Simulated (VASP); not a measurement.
## MgCd3O: single point with PBE

The system is MgCd3O.

```
CELL_PARAMETERS angstrom
4.61557 0.00000 0.00000
0.00000 4.61557 0.00000
0.00000 0.00000 6.80849
ATOMIC_POSITIONS crystal
Mg 0.50000 0.50000 0.65770
Cd 0.50000 0.00000 0.95238
Cd 0.00000 0.50000 0.95238
Cd 0.50000 0.50000 0.24439
O 0.00000 0.00000 0.95990
```

The cell was generated, and may not be a known phase.

* Program: VASP 6.6.1
* Task: single point
* Functional: PBE
* Potentials or basis: VASP PAW PBE potentials, release 64 (Mg_sv, Cd_sv_GW, O)
* Cutoff: 840 eV
* k mesh: 4 × 4 × 4
* Occupations: gaussian, width 0.1 eV
* Spin: no spin polarisation

```json
{
 "Pressure": "0.0 GPa",
 "Largest force": "0.025 eV/Å",
 "Band gap on the k mesh": "zero (bands 38 and 39 overlap by 1.55 eV)"
}
```

Forces on the atoms (eV/Å):
```
Mg   0.000  0.000 -0.004
Cd   0.000  0.000 -0.007
Cd   0.000  0.000 -0.007
Cd   0.000  0.000  0.025
O    0.000  0.000 -0.007
```

Stress tensor (GPa, compression positive):
```
-0.08  0.00  0.00
 0.00 -0.08  0.00
 0.00  0.00  0.20
```

Levels at points of the mesh, in eV from the Fermi level:
```csv
k point,band 35,band 36,band 37,band 38,band 39,band 40,band 41,band 42
"(0.00, 0.00, 0.00)",-3.99,-3.52,-1.70,-1.00,1.12,1.99,1.99,4.77
"(0.50, 0.00, 0.00)",-2.59,-2.41,-2.40,-0.96,0.10,1.44,2.13,2.23
"(0.50, 0.50, 0.00)",-3.84,-2.09,-0.54,0.46,0.46,0.87,1.04,1.04
"(0.00, 0.00, 0.50)",-3.99,-3.99,-2.20,1.18,1.78,2.49,2.49,3.09
"(0.50, 0.00, 0.50)",-3.18,-2.64,-2.17,-0.99,0.10,2.22,2.55,4.05
"(0.50, 0.50, 0.50)",-3.45,-2.10,-2.04,-0.05,-0.05,1.03,1.03,3.39
```

Run time: 7.6 min on 1 thread of AMD EPYC 7R43 64-Core Processor (Zen 3) (shared host), peak memory 0.49 GiB.
